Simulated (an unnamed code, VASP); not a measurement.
Li4NbO4: VASP beside the unnamed code

Contents of INCAR:

```
PREC = Accurate ; ENCUT = 520
EDIFF = 1E-6 ; ISMEAR = 0
SIGMA = 0.05 ; LREAL = F
LASPH = T ; NELM = 80
ALGO = Normal ; ISIF = 2
LWAVE = F ; LCHARG = F
GGA = PS ; NBANDS = 34
```

KPOINTS

```
Automatic mesh
0
Gamma
  10 10 10
```

The input POSCAR:

```
Li4NbO4
1.0
   -3.8119495391      3.8119495391      1.6301049253
    3.8119495391     -3.8119495391      1.6301049253
    3.8119495391      3.8119495391     -1.6301049253
Li Nb O
4 1 4
Direct
    0.4403998329      0.0776443859      0.5180442187
    0.8426719780      0.3341549847      0.1768269627
    0.1573280220      0.6658450153      0.8231730373
    0.6658450153      0.8426719780      0.5085169933
    0.0000000000      0.0000000000      0.0000000000
    0.7589255465      0.0797104317      0.8386359782
    0.9202895683      0.7589255465      0.6792151148
    0.0797104317      0.2410744535      0.3207848852
    0.2410744535      0.9202895683      0.1613640218
```

Input for the unnamed code:

```yaml
crystal:
  lattice:
    - [-3.8119495391, 3.8119495391, 1.6301049253]
    - [3.8119495391, -3.8119495391, 1.6301049253]
    - [3.8119495391, 3.8119495391, -1.6301049253]
  atoms:
    - { symbol: Li, position: [0.4403998329, 0.0776443859, 0.5180442187] }
    - { symbol: Li, position: [0.842671978, 0.3341549847, 0.1768269627] }
    - { symbol: Li, position: [0.157328022, 0.6658450153, 0.8231730373] }
    - { symbol: Li, position: [0.6658450153, 0.842671978, 0.5085169933] }
    - { symbol: Nb, position: [0.0, 0.0, 0.0] }
    - { symbol: O, position: [0.7589255465, 0.0797104317, 0.8386359782] }
    - { symbol: O, position: [0.9202895683, 0.7589255465, 0.6792151148] }
    - { symbol: O, position: [0.0797104317, 0.2410744535, 0.3207848852] }
    - { symbol: O, position: [0.2410744535, 0.9202895683, 0.1613640218] }
basis:
  ecutwfc: 420
kpoints:
  mp_grid: { grid: [10, 10, 10] }
hamiltonian:
  xc: pbesol
  pseudopotentials: { kind: paw, paw: { folder: soft_1 } }
scf:
  occupations: { method: gaussian, width: 0.05 }
output:
  forces: true
  stress: true
  eigenvalues: true
  write_density: true
  write_potential: true
  elf: true
  volumetric_format: npy
```

Alike in both runs: task single point; functional PBEsol; k mesh 10 × 10 × 10; occupations gaussian, width 0.05 eV; no spin polarisation.

|  | VASP | unnamed code |
| --- | --- | --- |
| version | VASP 6.6.1 | unnamed code |
| potentials or method | VASP PAW PBE potentials, release 64 (Li_sv, Nb_sv, O) | scalar-relativistic, plane waves, PAW |
| plane-wave cutoff (eV) | 520 | 420 |
| valence electrons in the cell | 49 | 49 |

|  | VASP | unnamed code | unnamed code less VASP |
| --- | --- | --- | --- |
| rms of the force components (eV/Å) | 0.609 | 0.616 | +0.0077 |

VASP's potentials were made for PBE, not for PBEsol, and the unnamed code warns of the same on its side. Atom by atom the forces differ by 0.014 eV/Å (rms over components). The functional is the same, so the differences come from potentials, cutoffs and numerics.

Noted on VASP's run: the cutoff is under 1.25 times that of the potentials, so the pressure is a little rough.

Cost of the runs:

|  | VASP | unnamed code |
| --- | --- | --- |
| wall time | not given | 25 s |
| run on | 1 core | 4 threads |
| processor | Intel Xeon 6975P-C (Granite Rapids) | Arm Neoverse V2 |
| launch command | `mpirun -np 1 vasp_std > vasp.out` | `dft run input.yaml --threads 4 --pin off --max-ram 8192MiB --backend cpu --events-out ev --progress --plain --runs-dir out` |

Each run was timed once on a host shared with other jobs, which can slow it. A time includes anything else that the run computed. The unnamed code was a development build.
